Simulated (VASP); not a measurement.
# TaN: single point with r2SCAN

Crystal: TaN.

```
Ta N
1.0
     2.70126    0.00000    0.00000
    -1.35063    2.33936    0.00000
     0.00000    0.00000    2.76923
Ta N
1 1
Direct
  0.33333 0.66667 0.50000
  0.00000 0.00000 0.00000
```

This cell differs from its parent crystal: strain -0.080 along x and y, -0.040 along z.

```
Program                : VASP 6.6.1
Task                   : single point
Functional             : r2SCAN
Potentials or basis    : VASP PAW PBE potentials, release 64 (Ta_pv, N)
Cutoff                 : 520 eV
k mesh                 : 24 × 24 × 20
Occupations            : gaussian, width 0.15 eV
Spin                   : no spin polarisation
Dipole correction      : no
Further INCAR settings : ALGO = Normal; EDIFF = 1e-07; NBANDS = 15
```

```json
{
 "Pressure": "118.3 GPa",
 "Band gap on the k mesh": "zero (bands 8 and 9 overlap by 0.45 eV)"
}
```

Stress tensor (GPa, compression positive):
```
127.56   0.00   0.00
  0.00 127.56   0.00
  0.00   0.00  99.87
```

Levels at points of the mesh, in eV from the Fermi level:
| k point | band 4 | band 5 | band 6 | band 7 | band 8 | band 9 | band 10 | band 11 | band 12 | band 13 |
| --- | --- | --- | --- | --- | --- | --- | --- | --- | --- | --- |
| (0.00, 0.00, 0.00) | -20.35 | -5.55 | -5.37 | -5.37 | -3.52 | 4.58 | 4.58 | 4.74 | 5.52 | 5.52 |
| (0.50, 0.00, 0.00) | -17.07 | -9.71 | -7.03 | -4.61 | -3.44 | 3.94 | 6.11 | 6.59 | 7.64 | 10.12 |
| (0.00, 0.00, 0.50) | -16.41 | -10.94 | -4.29 | -4.29 | -0.19 | -0.19 | 2.30 | 4.72 | 4.72 | 11.27 |
| (0.50, 0.00, 0.50) | -18.18 | -8.85 | -7.25 | -6.85 | 0.03 | 6.19 | 7.71 | 7.79 | 9.84 | 11.68 |

Wall time 6.1 min on 1 thread of AMD EPYC 9R45 96-Core Processor (Zen 5), with other jobs on the host, peak memory 0.26 GiB.

Caveat: the cell differs from its parent crystal (strain -0.080 along x and y, -0.040 along z); the stress differs along the axes, from 100 to 128 GPa; the PAW data sets were made with another functional, which shifts forces and pressure a little; spin-orbit coupling is left out, which moves the levels of the heavy elements.
